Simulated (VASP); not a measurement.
Set up this calculation in VASP 6.6.1, as the native input.

```yaml
Task: single point
Functional: PBE
Potentials_or_basis: VASP PAW PBE potentials, release 64 (Mg, Si, N)
Cutoff: 600 eV
k_mesh: 3 × 3 × 3
Occupations: gaussian, width 0.15 eV
Spin: no spin polarisation
Dipole_correction: no
Further_INCAR_settings: ALGO = Normal; EDIFF = 1e-06; NBANDS = 22
```

The structure of Mg5SiN2 lies in POSCAR:

```
Mg5SiN2
1.0
   -4.0319004134      4.0319004134      2.8578857399
    4.0319004134     -4.0319004134      2.8578857399
    4.0319004134      4.0319004134     -2.8578857399
Mg Si N
5 1 2
Direct
   -0.0000443743      0.6738843500      0.6738399758
    0.6738843500      1.0000443743      0.6739287243
    0.3261156500     -0.0000443743      0.3260712757
    1.0000443743      0.3261156500      0.3261600242
    0.5000000000      0.5000000000      0.0000000000
    0.0000000000      0.0000000000      0.0000000000
    0.2500000000      0.7500000000      0.5000000000
    0.7500000000      0.2500000000      0.5000000000
```

The cell was built from a structure type or drawn by symmetry, and may not be a known phase.

The input as run:

INCAR

```
  ALGO = Normal
  EDIFF = 1E-6
  ENCUT = 600
  GGA = PE
  GGA_COMPAT = F
  ISIF = 2
  ISMEAR = 0
  LASPH = T
  LCHARG = F
  LREAL = F
  LWAVE = F
  NBANDS = 22
  NELM = 120
  PREC = Accurate
  SIGMA = 0.15
```

KPOINTS

```
k-points
0
Gamma
  3 3 3
```

Potentials or basis: VASP PAW PBE potentials, release 64 (Mg, Si, N).

The run is started by

```console
$ cat potpaw_PBE.64/Mg/POTCAR potpaw_PBE.64/Si/POTCAR potpaw_PBE.64/N/POTCAR > POTCAR
$ mpirun -np 1 vasp_std > vasp.out
```

It gave:

* Pressure: 0.0 GPa
* Largest force: 0.007 eV/Å
* Band gap on the k mesh: 0.15 eV

Caveat: the k points lie up to 0.45 Å⁻¹ apart; an odd mesh through Γ misses points on the zone boundary, where band edges can lie.

It took 73 s on 1 thread of AMD EPYC 7R43 64-Core Processor (Zen 3) (shared host), peak memory 0.36 GiB.
